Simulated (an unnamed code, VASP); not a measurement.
# Ir: VASP beside the unnamed code

```
Ir
1.0
     0.00000    2.20496    1.49871
     2.20496    0.00000    1.49871
     2.20496    2.20496    0.00000
Ir
1
Direct
  0.00000 0.00000 0.00000
```

Alike in both runs: task single point; functional LDA; k mesh 22 × 22 × 22; occupations gaussian, width 0.15 eV; no spin polarisation.

|  | VASP | unnamed code |
| --- | --- | --- |
| version | VASP 6.6.1 | unnamed code |
| potentials or method | VASP PAW LDA potentials, release 64 (Ir_sv_GW), cutoff 500 eV | scalar-relativistic, plane waves, PAW |
| valence electrons in the cell | 17 | 17 |

|  | VASP | unnamed code | unnamed code less VASP |
| --- | --- | --- | --- |
| gap on the k mesh at the Fermi level (eV) | none | none | - |
| pressure (GPa) | -8.4 | -6.5 | +1.82 |
| traceless stress, the component that is largest in VASP (GPa) | -14.67 | -14.83 | -0.158 |

LDA's correlation is that of Perdew and Zunger in VASP and of Perdew and Wang (1992) in the unnamed code. A gap of «none» marks a metal or a gap that the smearing closes.

Neither program's run includes spin-orbit coupling.

Run times:

- unnamed code: 12 s of wall time on 1 thread of an Intel Xeon Platinum 8223CL (Skylake/Cascade Lake), started by `dft run input.yaml --threads 1 --pin off --max-ram 2048MiB --backend cpu --events-out ev --progress --plain --runs-dir out`.

Each time is that of a single run on a host shared with other jobs, which can slow it. A time includes anything else that the run computed. The unnamed code was a development build. These times show the scale of the cost.
